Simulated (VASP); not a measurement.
A run of VASP 6.6.1 is set up as follows.

File INCAR:

```
  ALGO = Normal
  EDIFF = 1E-6
  ENCUT = 520
  GGA = PE
  GGA_COMPAT = False
  ISIF = 2
  ISMEAR = -1
  LASPH = True
  LCHARG = True
  LELF = True
  LREAL = Auto
  LVHAR = True
  LWAVE = False
  NBANDS = 86
  NELECT = 128.0
  NELM = 120
  PREC = Accurate
  SIGMA = 0.01
```

File KPOINTS:

```
k-points
0
Gamma
  1 1 1
```

POSCAR

```
Al16BHN15
1.0
    6.2595139128      0.0000000578      0.0000000000
   -3.1297570064      5.4208980350      0.0000000000
    0.0000000000      0.0000000000     10.0348065929
Al N B H
16 15 1 1
Direct
    0.3381515358      0.1661735467      0.2508256000
    0.1648390835      0.3318193171      0.4980072051
    0.3276473117      0.1621400819      0.7510547524
    0.1670739459      0.3326641085      1.0029588631
    0.3390143103      0.6703899312      0.2509737074
    0.1597989610      0.8295402296      0.4993254489
    0.3281078821      0.6630472821      0.7509181196
    0.1664870417      0.8320993068      0.9953595070
    0.8327295143      0.1652913866      0.2510155680
    0.6626597144      0.3190484090      0.5073493933
    0.8332671688      0.1652881305      0.7539571737
    0.6665056940      0.3327659775      0.9965192323
    0.8457984278      0.6716594074      0.2421509015
    0.6634019535      0.8428219966      0.5073808603
    0.8279280888      0.6626052366      0.7405247368
    0.6662655735      0.8321635461      0.9967037761
    0.3294759486      0.1638714519      0.4403437691
    0.1708790179      0.3328182404      0.1919586479
    0.3298570902      0.1676543400      0.9393429341
    0.1647782091      0.3294799754      0.6895613109
    0.3309270012      0.6704442471      0.4411868728
    0.1797963047      0.8368180979      0.1817917544
    0.3297211522      0.6631884431      0.9392645138
    0.1676767739      0.8308075914      0.6926522242
    0.8296038047      0.1657721431      0.4402960703
    0.6700292176      0.3300579278      0.1834367534
    0.8356728711      0.1687340558      0.9411693616
    0.6599843272      0.3194592493      0.6978344742
    0.6702959151      0.8341690071      0.1838221351
    0.8314258519      0.6667797815      0.9353790484
    0.6607728406      0.8346574009      0.6975920884
    0.8189370253      0.6590065614      0.4409383563
    0.6163408004      0.5558459592      0.3952396882
```

Potentials or basis: VASP PAW PBE potentials, release 64 (Al, N, B, H).

Launch:

```console
$ cat potpaw_PBE.64/Al/POTCAR potpaw_PBE.64/N/POTCAR potpaw_PBE.64/B/POTCAR potpaw_PBE.64/H/POTCAR > POTCAR
$ mpirun -np 1 vasp_gam > vasp.out
```

What does it give for the largest force?

1.135 eV/Å.

Forces on the atoms (eV/Å):
```
Al   0.179 -0.048 -0.609
Al  -0.227  0.075 -0.370
Al   0.264 -0.095 -0.400
Al  -0.128  0.038 -0.512
Al   0.111 -0.039 -0.538
Al   0.211  0.253 -0.393
Al   0.172  0.076 -0.409
Al  -0.019  0.145 -0.406
Al   0.105 -0.051 -0.509
Al  -0.061 -0.125 -0.494
Al  -0.027 -0.169 -0.404
Al  -0.112 -0.041 -0.422
Al   0.009 -0.144 -0.458
Al  -0.202  0.148 -0.541
Al   0.137 -0.072 -0.355
Al  -0.174  0.113 -0.430
N    0.637 -0.546  0.764
N   -0.199  0.083  0.701
N    0.083 -0.085  0.417
N   -0.142  0.119  0.221
N    0.092  0.384  0.646
N   -0.140  0.139  0.491
N    0.152 -0.150  0.409
N   -0.310  0.066  0.310
N    0.208 -0.107  0.598
N   -0.212  0.065  0.433
N    0.291 -0.046  0.442
N   -0.226  0.092  0.446
N   -0.188  0.087  0.394
N    0.192 -0.114  0.336
N   -0.230  0.101  0.507
B   -0.832 -0.530 -0.063
H    0.587  0.380  0.198
```

Caveat: the k points lie up to 1.16 Å⁻¹ apart, too coarse for converged energies, forces and pressures; the cell carries a net charge on a neutralising background, which shifts energy and pressure.

Run time: the PBE single point behind this (33 atoms in its input) needed 86 s (wall time) on one MPI rank of Intel Xeon 8481C. The host was shared with other jobs.
